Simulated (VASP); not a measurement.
Crystal: K4Mn2O.

```
CELL_PARAMETERS angstrom
0.00000 4.77827 0.00000
4.77827 0.00000 0.00000
2.38913 2.38913 -7.67448
ATOMIC_POSITIONS crystal
K 0.50000 0.00000 0.00000
K 0.00000 0.50000 0.00000
K 0.15530 0.15530 0.68940
K 0.84470 0.84470 0.31060
O 0.00000 0.00000 0.00000
Mn 0.35390 0.35390 0.29220
Mn 0.64610 0.64610 0.70780
```

Base run:

```yaml
Program: VASP 6.6.1
Functional: r2SCAN
Potentials_or_basis: VASP PAW PBE potentials, release 64 (K_sv, O, Mn_pv)
Cutoff: 520 eV
k_mesh: 5 × 5 × 5
Occupations: fermi-dirac, width 0.1 eV
Spin: collinear spin, ferromagnetic start
Starting_moments: "[-0.02, -0.02, -0.02, -0.02, 0.0, 4.89, 4.89] μB"
```

Its results: pressure 10.4 GPa; net moment 8.36 μB per cell; site moments K -0.02, -0.03 (each value once); O -0.00; Mn +4.30 μB; largest force 0.402 eV/Å.

**Question.** The run is repeated on the same cell with these changes: spin from collinear spin, ferromagnetic start to collinear spin, antiferromagnetic start; moments at the start from [-0.02, -0.02, -0.02, -0.02, 0.0, 4.89,  to [0.0, 0.0, 0.0, 0.0, 0.0, 4.5, -4.5]. What comes out?

**Answer.** Pressure 10.5 GPa; net moment 0.00 μB per cell; site moments K +0.00, +0.02, -0.02 (each value once); O +0.00; Mn +4.29, -4.29 μB; largest force 0.451 eV/Å.

Caveats: the cell stands under pressure; the PAW data sets were made with another functional, which shifts forces and pressure a little; the run started ferromagnetic, and an antiferromagnetic order may lie lower in energy (at least some runs).

Timing: of two timed runs behind this (r2SCAN single point; inputs of 7 atoms), the shorter took 14 min of wall time and the longer 18 min, on 4 MPI ranks of Intel Xeon Platinum 8488C (Sapphire Rapids). Launch command: `mpirun -np 4 vasp_std > vasp.out`. The hosts were shared with other jobs, which can slow a run.
